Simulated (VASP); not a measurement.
Runs of VASP 6.6.1 on C. The structure is that of space group Fd-3m (No. 227), or close to it. The cells are those of the table. 

| task | cell | k mesh | gap on the mesh (eV) | pressure (GPa) |
| --- | --- | --- | --- | --- |
| relaxation of cell and atoms | relaxed to 4 GPa from a = 2.522 Å, angles 60.0°, 2 atoms | 12 × 12 × 12 | 4.17 | 4.0 |
| relaxation of cell and atoms | relaxed to 2.4 GPa from a = 2.518 Å, angles 60.0°, 2 atoms | 18 × 18 × 18 | (a) | 2.4 |
| single point | a = 2.518 Å, angles 60.0°, 2 atoms | 18 × 18 × 18 | 4.16 | 4.1 |
| single point | a = 2.518 Å, angles 60.0°, 2 atoms | 12 × 12 × 12 | 4.17 | 4.1 |
| relaxation of cell and atoms | relaxed to 8 GPa from a = 2.514 Å, angles 60.0°, 2 atoms | 18 × 18 × 18 | 4.18 | 8.0 |
| relaxation of cell and atoms | relaxed to 6 GPa from a = 2.518 Å, angles 60.0°, 2 atoms | 18 × 18 × 18 | 4.17 | 6.0 |

Alike in all rows: level PBE; potentials or basis VASP PAW PBE potentials, release 64 (C); no spin polarisation; cutoff (eV) 600; smearing gaussian 0.02 eV.

Fill in the values left out.

(a) 4.15.

Caveats: the cell is relaxed towards a set pressure, so the run minimises the enthalpy, not the energy (at least some runs); the cell stands under pressure (at least some runs).

A k mesh can miss the band edges.

Wall times with 2 atoms in the input: PBE single point (2 runs), 8.6 to 21 s each; PBE cell relaxation (4 runs), 7.2 to 48 s each. They ran on one MPI rank of Intel Xeon (Emerald Rapids) or Intel Xeon 8481C. Launch command: `mpirun -np 1 vasp_std > vasp.out`. The times give a sense of scale, and aren't a controlled comparison. The hosts were shared with other jobs, which can slow a run.
